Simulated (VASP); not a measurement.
# Na3YbGeSe (P-6m2) in VASP: further runs

Na3YbGeSe is run at these levels: PBE; tasks: single point.

All numbers are computed with VASP 6.6.1; they aren't measurements. Logs are shortened: lines on timing, memory, paths and dates and some standing lists are left out, and cuts for length are marked.

**1. The cell of the first run**

It takes space group P-6m2 (No. 187, hexagonal). Conventional cell: a = 6.341 Å, b = 6.341 Å, c = 4.601 Å, α = 90.00°, β = 90.00°, γ = 120.00°. Within 4.0 Å of Na (site symmetry mm2) lie 2 Se at 2.92 Å and 2 Ge at 2.96 Å and 4 Na at 3.10 to 3.24 Å and 4 Yb at 3.92 Å. Yb (site symmetry -6m2) has 3 Se at 3.66 Å and 3 Ge at 3.66 Å and 12 Na at 3.92 Å and 2 Yb at 4.60 Å within 4.8 Å. Ge (site symmetry -6m2) has 6 Na at 2.96 Å and 3 Se at 3.66 Å and 3 Yb at 3.66 Å within 3.9 Å. Within 3.8 Å of Se (site symmetry -6m2) lie 6 Na at 2.92 Å and 3 Yb at 3.66 Å and 3 Ge at 3.66 Å.

The cell was generated, and may not be a known phase.

**2. Single point, PBE, collinear spin, ferromagnetic start**

Input file INCAR:

```
SYSTEM = Na3YbGeSe
ALGO     = All            ! electronic algorithm
EDIFF    = 1E-6           ! SCF threshold, eV
ENCUT    = 690            ! plane-wave cutoff, eV
GGA      = PE             ! functional
GGA_COMPAT= .False.      
ISEARCH  = 1            
ISIF     = 2              ! what is computed and relaxed
ISMEAR   = 0              ! smearing method
ISPIN    = 2              ! spin polarisation
KPAR     = 4            
LASPH    = .True.         ! aspherical terms in the spheres
LCHARG   = .False.        ! write CHGCAR
LMAXMIX  = 6              ! l up to which the mixer works
LORBIT   = 11             ! projections on sites
LREAL    = .False.        ! projectors in reciprocal space
LWAVE    = .False.        ! write WAVECAR
MAGMOM   = 0 0 0 1 0 0    ! initial moments
NBANDS   = 46             ! bands
NELM     = 300            ! most SCF steps
PREC     = Accurate       ! precision mode
SIGMA    = 0.15           ! smearing width, eV
```

Input file KPOINTS:

```
k-points
0
Gamma
  3 3 3
  0 0 0
```

Input file POSCAR:

```
Na3YbGeSe
1.0
    6.3411976226     -0.0000000031      0.0000000000
   -3.1705988087      5.4916382332      0.0000000000
    0.0000000000      0.0000000000      4.6007536560
Na Yb Ge Se
3 1 1 1
Direct
    0.6596134613      0.8298067307      0.5000000000
    0.1701932693      0.8298067307      0.5000000000
    0.1701932693      0.3403865387      0.5000000000
    0.6666666667      0.3333333333      0.0000000000
    0.0000000000      0.0000000000      0.0000000000
    0.3333333333      0.6666666667      0.0000000000
```

Potentials or basis: VASP PAW PBE potentials, release 64 (Na_pv, Yb, Ge_d, Se).

On the command line:

```console
cat potpaw_PBE.64/Na_pv/POTCAR potpaw_PBE.64/Yb/POTCAR potpaw_PBE.64/Ge_d/POTCAR potpaw_PBE.64/Se/POTCAR > POTCAR
mpirun -np 4 vasp_std > vasp.out
```

OUTCAR:

```text
SYSTEM = Na3YbGeSe
   EDIFF = 1E-6
   ENCUT = 690
   GGA = PE
   ISIF = 2
   ISMEAR = 0
   ISPIN = 2
   LASPH = .True.
   LORBIT = 11
   LREAL = .False.
   NELM = 300
   PREC = Accurate

 ion  position               nearest neighbor table
   1  0.660  0.830  0.500-
   2  0.170  0.830  0.500-
   3  0.170  0.340  0.500-
   4  0.667  0.333  0.000-
   5  0.000  0.000  0.000-
   6  0.333  0.667  0.000-

  LATTYP: Found a hexagonal cell.
 ALAT       =     6.3411976226
 C/A-ratio  =     0.7255338707

  Lattice vectors:

 A1 = (   6.3411976226,  -0.0000000031,   0.0000000000)
 A2 = (  -3.1705988087,   5.4916382332,   0.0000000000)
 A3 = (   0.0000000000,   0.0000000000,   4.6007536560)

Analysis of symmetry for initial positions (statically):
=====================================================================
 Subroutine PRICEL returns:
 Original cell was already a primitive cell.

 Routine SETGRP: Setting up the symmetry group for a
 hexagonal supercell.

 Subroutine GETGRP returns: Found 12 space group operations
 (whereof 12 operations were pure point group operations)
 out of a pool of 24 trial point group operations.

The static configuration has the point symmetry D_3h.

Analysis of symmetry for dynamics (positions and initial velocities):
=====================================================================
 Subroutine PRICEL returns:
 Original cell was already a primitive cell.

 Routine SETGRP: Setting up the symmetry group for a
 hexagonal supercell.

 Subroutine GETGRP returns: Found 12 space group operations
 (whereof 12 operations were pure point group operations)
 out of a pool of 24 trial point group operations.

The dynamic configuration has the point symmetry D_3h.

Analysis of structural, dynamic, and magnetic symmetry:
=====================================================================
 Subroutine PRICEL returns:
 Original cell was already a primitive cell.

 Routine SETGRP: Setting up the symmetry group for a
 hexagonal supercell.

 Subroutine GETGRP returns: Found 12 space group operations
 (whereof 12 operations were pure point group operations)
 out of a pool of 24 trial point group operations.

The overall configuration has the point symmetry D_3h.

 Subroutine INISYM returns: Found 12 space group operations
 (whereof 12 operations are pure point group operations),
 and found     1 'primitive' translations

----------------------------------------------------------------------------------------

                                     Primitive cell

  volume of cell :     160.2146

  direct lattice vectors                    reciprocal lattice vectors
     6.341197623 -0.000000003  0.000000000     0.157698917  0.091047512  0.000000000
    -3.170598809  5.491638233  0.000000000     0.000000000  0.182095025  0.000000000
     0.000000000  0.000000000  4.600753656     0.000000000  0.000000000  0.217355693

  length of vectors
     6.341197623  6.341197623  4.600753656     0.182095025  0.182095025  0.217355693

  position of ions in fractional coordinates (direct lattice)
     0.659613461  0.829806731  0.500000000
     0.170193269  0.829806731  0.500000000
     0.170193269  0.340386539  0.500000000
     0.666666667  0.333333333  0.000000000
     0.000000000  0.000000000  0.000000000
     0.333333333  0.666666667  0.000000000

  ion indices of the primitive-cell ions
   primitive index   ion index
                 1           1
                 2           2
                 3           3
                 4           4
                 5           5
                 6           6

----------------------------------------------------------------------------------------

 KPOINTS: k-points
[... 24 lines left out ...]
            Coordinates               Weight
  0.000000  0.000000  0.000000      1.000000
  0.333333 -0.000000  0.000000      6.000000
  0.333333  0.333333  0.000000      2.000000
  0.000000  0.000000  0.333333      2.000000
  0.333333 -0.000000  0.333333     12.000000
  0.333333  0.333333  0.333333      4.000000
   k-points           NKPTS =      6   k-points in BZ     NKDIM =      6   number of bands    NBANDS=     46
   number of dos      NEDOS =    301   number of ions     NIONS =      6
   total plane-waves  NPLWV = 116640
   dimension x,y,z NGX =    54 NGY =   54 NGZ =   40
   dimension x,y,z NGXF=   108 NGYF=  108 NGZF=   80
   ions per type =               3   1   1   1
   NGX,Y,Z   is equivalent  to a cutoff of  14.16, 14.16, 14.45 a.u.
   NGXF,Y,Z  is equivalent  to a cutoff of  28.31, 28.31, 28.91 a.u.
 SYSTEM =  Na3YbGeSe
   PREC   = accura    normal or accurate (medium, high low for compatibility)
   ISTART =      0    job   : 0-new  1-cont  2-samecut
   ICHARG =      2    charge: 1-file 2-atom 10-const
   ISPIN  =      2    spin polarized calculation?
   LNONCOLLINEAR =      F non collinear calculations
   LSORBIT =      F    spin-orbit coupling
   LASPH  =      T    aspherical Exc in radial PAW
   ENCUT  =  690.0 eV  50.71 Ry    7.12 a.u.  13.58 13.58  9.85*2*pi/ulx,y,z
   NELM   =    300;   NELMIN=  2; NELMDL= -5     # of ELM steps
   EDIFF  = 0.1E-05   stopping-criterion for ELM
   LREAL  =      F    real-space projection
   EDIFFG = 0.1E-04   stopping-criterion for IOM
   NSW    =      0    number of steps for IOM
   IBRION =     -1    ionic relax: 0-MD 1-quasi-New 2-CG
   NFREE  =      0    steps in history (QN), initial steepest desc. (CG)
   ISIF   =      2    stress and relaxation
   ISYM   =      2    0-nonsym 1-usesym 2-fastsym
   POTIM  = 0.5000    time-step for ionic-motion
   TEBEG  =    0.0;   TEEND  =   0.0 temperature during run
   PSTRESS=    0.0 pullay stress
   NELECT =      65.0000    total number of electrons
   NUPDOWN=      -1.0000    fix difference up-down
   EMIN   =  10.00;   EMAX   =-10.00  energy-range for DOS
   EFERMI =   0.00;   METHOD = LEGACY
   ISMEAR =     0;   SIGMA  =   0.15  broadening in eV -4-tet -1-fermi 0-gaus
   EFERMI_NEDOS =   21; number of points for ismear=-14 and -15
   IALGO  =     58    algorithm
   IMIX   =      4    mixing-type and parameters
     AMIX     =   0.40;   BMIX     =  1.00
     AMIX_MAG =   1.60;   BMIX_MAG =  1.00
  volume/ion in A,a.u.               =      26.70       180.20
  Fermi-wavevector in a.u.,A,eV,Ry     =   1.211933  2.290221 19.983982  1.468781
  Thomas-Fermi vector in A             =   2.347433
   LORBIT       =     11    0 simple, 1 ext, 2 COOP (PROOUT), +10 PAW based schemes
   GGA     = PE    functional components
   LHFCALC =     F    Hartree Fock is set to
   AEXX    =    0.0000 exact exchange contribution
   IVDW    =     0    specifies the selected vdW correction
   LEPSILON=     F    determine dielectric tensor
   LRPA    =     F    only Hartree local field effects (RPA)
 spin polarized calculation
 Gauss-broadening in eV      SIGMA  =   0.15
  energy-cutoff  :      690.00
  volume of cell :      160.21
 maximum number of plane-waves:      6632
 NGX is ok and might be reduce to    54

 number of electron      65.0000002 magnetization      -0.0016739

 number of electron      65.0000002 magnetization       0.3190740

 Free energy of the ion-electron system (eV)
  ---------------------------------------------------
  ext. energy  EPLUGINS =         0.00000000
  ---------------------------------------------------
  free energy    TOTEN  =       -17.07208432 eV

  energy without entropy =      -17.00375117  energy(sigma->0) =      -17.03791775

 E-fermi :   2.1396     XC(G=0):  -8.6015

 val. band max:        2.1067167021   @ k =   0.3333   0.3333   0.0000
 cond. band min:       2.1971420825   @ k =   0.3333  -0.0000   0.0000
 fundamental gap:      0.0904253804
 Fermi energy:         2.1396263129

 spin component 1

 k-point     1 :       0.0000    0.0000    0.0000
  band No.  band energies     occupation
      1     -49.8225      1.00000
      2     -22.2686      1.00000
      3     -22.1987      1.00000
      4     -22.1885      1.00000
      5     -22.1885      1.00000
      6     -22.1259      1.00000
[... 271 lines left out ...]
     43       8.5823      0.00000
     44       8.6154      0.00000
 Fermi energy:         2.1396263129

 spin component 2

 k-point     1 :       0.0000    0.0000    0.0000
  band No.  band energies     occupation
      1     -49.8275      1.00000
      2     -22.2744      1.00000
      3     -22.1957      1.00000
      4     -22.1846      1.00000
      5     -22.1846      1.00000
      6     -22.1246      1.00000
[... 271 lines left out ...]
     43       8.6012      0.00000
     44       8.6659      0.00000
 [bands above 44 left out]

------------------------ aborting loop because EDIFF is reached ----------------------------------------

  FORCE on cell =-STRESS in cart. coord.  units (eV):
  Direction    XX          YY          ZZ          XY          YZ          ZX
  --------------------------------------------------------------------------------------
  -------------------------------------------------------------------------------------
  Total        0.3341918      0.3341918     -0.0803359     -0.0000000      0.0000000      0.0000000
  in kB        3.3419827      3.3419827     -0.8033748     -0.0000000      0.0000000      0.0000000
  external PRESSURE =       1.9601969 kB  Pullay stress =       0.0000000 kB

 VOLUME and BASIS-vectors are now :
 -----------------------------------------------------------------------------
  energy-cutoff  :      690.00
  volume of cell :      160.21
      direct lattice vectors                 reciprocal lattice vectors
     6.341197623 -0.000000003  0.000000000     0.157698917  0.091047512  0.000000000
    -3.170598809  5.491638233  0.000000000     0.000000000  0.182095025  0.000000000
     0.000000000  0.000000000  4.600753656     0.000000000  0.000000000  0.217355693

 POSITION                                       TOTAL-FORCE (eV/Angst)
 -----------------------------------------------------------------------------------
      1.55176      4.55700      2.30038        -0.016890     -0.009751      0.000000
     -1.55176      4.55700      2.30038         0.016890     -0.009751      0.000000
      0.00000      1.86928      2.30038         0.000000      0.019502     -0.000000
      3.17060      1.83055      0.00000         0.000000     -0.000000      0.000000
      0.00000      0.00000      0.00000         0.000000     -0.000000      0.000000
      0.00000      3.66109      0.00000         0.000000     -0.000000      0.000000
 -----------------------------------------------------------------------------------
    total drift:                               -0.000002      0.000001      0.000000

  FREE ENERGIE OF THE ION-ELECTRON SYSTEM (eV)
  ---------------------------------------------------
  free  energy   TOTEN  =       -17.0720843208 eV

  energy  without entropy=      -17.0036942900  energy(sigma->0) =      -17.03788931

 total charge

# of ion       s       p       d       f       tot
--------------------------------------------------
    1        0.086   5.995   0.000   0.000   6.081
    2        0.086   5.995   0.000   0.000   6.081
    3        0.086   5.995   0.000   0.000   6.081
    4        2.163   5.974   0.150  13.691  21.979
    5        1.224   0.997   9.962   0.000  12.183
    6        1.460   2.349   0.009   0.000   3.818
--------------------------------------------------
tot          5.106  27.303  10.122  13.691  56.223

 magnetization (x)

# of ion       s       p       d       f       tot
--------------------------------------------------
    1       -0.000   0.001   0.000   0.000   0.001
    2       -0.000   0.001   0.000   0.000   0.001
    3       -0.000   0.001   0.000   0.000   0.001
    4       -0.001   0.003   0.013  -0.024  -0.010
    5        0.001   0.110   0.001   0.000   0.112
    6        0.001   0.021   0.000   0.000   0.023
--------------------------------------------------
tot         -0.001   0.139   0.014  -0.024   0.127
```

It took 9.4 min on 4 MPI ranks of Intel Xeon Platinum 8375C at 2.90GHz (Ice Lake), shared host; peak memory 0.59 GiB.

What came out:

```yaml
Free_energy: -17.0721 eV
Pressure: 0.2 GPa
Largest_force: 0.020 eV/Å
Net_moment: 0.32 μB per cell
Site_moments: Na +0.00; Yb -0.01; Ge +0.11; Se +0.02 μB
Valence_electrons_inside_the_program's_atomic_spheres: Na 6.08; Yb 21.98; Ge 12.18; Se 3.82
```

Forces in eV/Å, atoms in the order of the input:
```
Na  -0.017 -0.010  0.000
Na   0.017 -0.010  0.000
Na   0.000  0.020  0.000
Yb   0.000  0.000  0.000
Ge   0.000  0.000  0.000
Se   0.000  0.000  0.000
```

Caveat: the k points lie up to 0.46 Å⁻¹ apart; spin-orbit coupling is left out, which moves the levels of the heavy elements.

**3. Single point, PBE, collinear spin, ferromagnetic start**

This run uses another cell than the first one, of 28.39 Å³/atom.

Input file INCAR:

```
SYSTEM = Na3YbGeSe
ALGO = All ; EDIFF = 1E-6
ENCUT = 690 ; GGA = PE
GGA_COMPAT = .FALSE. ; ISEARCH = 1
ISIF = 2 ; ISMEAR = 0
ISPIN = 2 ; KPAR = 4
LASPH = .TRUE. ; LCHARG = .FALSE.
LMAXMIX = 6 ; LORBIT = 11
LREAL = .FALSE. ; LWAVE = .FALSE.
MAGMOM = 0 0 0 1 0 0 ; NBANDS = 46
NELM = 300 ; PREC = Accurate
SIGMA = 0.15
```

Input file KPOINTS:

```
k-points
0
G
  2 2 3
  0 0 0
```

Input file POSCAR:

```
Na3YbGeSe
1.0
    6.7571145660      0.0000000000      0.0000000000
   -3.3785572830      5.8518328705      0.0000000000
    0.0000000000      0.0000000000      4.3082599495
Na Yb Ge Se
3 1 1 1
Direct
    0.0144362118      0.5072181059      0.5000000000
    0.4927818941      0.5072181059      0.5000000000
    0.4927818941      0.9855637882      0.5000000000
    0.0000000000      0.0000000000      0.0000000000
    0.6666666667      0.3333333333      0.0000000000
    0.3333333333      0.6666666667      0.0000000000
```

Potentials or basis: VASP PAW PBE potentials, release 64 (Na_pv, Yb, Ge_d, Se).

On the command line:

```console
cat potpaw_PBE.64/Na_pv/POTCAR potpaw_PBE.64/Yb/POTCAR potpaw_PBE.64/Ge_d/POTCAR potpaw_PBE.64/Se/POTCAR > POTCAR
mpirun -np 4 vasp_std > vasp.out
```

It took 3.6 min on 4 MPI ranks of Intel Xeon 6975P-C (Granite Rapids), shared host; peak memory 0.59 GiB.

It converged, with:

- Free energy: -16.8235 eV
- Pressure: 0.2 GPa
- Largest force: 0.011 eV/Å
- Net moment: 0.09 μB per cell
- Valence electrons inside the program's atomic spheres: Na 6.08; Yb 21.98; Ge 12.16; Se 3.85

Forces on the atoms (eV/Å):
```
Na  -0.009 -0.005  0.000
Na   0.009 -0.005  0.000
Na   0.000  0.011  0.000
Yb   0.000  0.000  0.000
Ge   0.000  0.000  0.000
Se   0.000  0.000  0.000
```

Levels at points of the mesh, in eV from the Fermi level:
Spin up:
```
           k point  band 30  band 31  band 32  band 33  band 34  band 35
(0.00, 0.00, 0.00)    -0.27    -0.27    -0.27    -0.26     0.88     2.30
(0.50, 0.00, 0.00)    -0.27    -0.26    -0.23     0.03     0.79     2.00
```
Spin down:
```tsv
k point	band 30	band 31	band 32	band 33	band 34	band 35
(0.00, 0.00, 0.00)	-0.27	-0.27	-0.27	-0.27	0.89	2.34
(0.50, 0.00, 0.00)	-0.27	-0.26	-0.21	0.08	0.81	2.02
```

Caveat: the k points lie up to 0.54 Å⁻¹ apart; spin-orbit coupling is left out, which moves the levels of the heavy elements. With open d or f shells a metallic result of PBE can be an artefact of self-interaction; +U or a hybrid may open a gap.
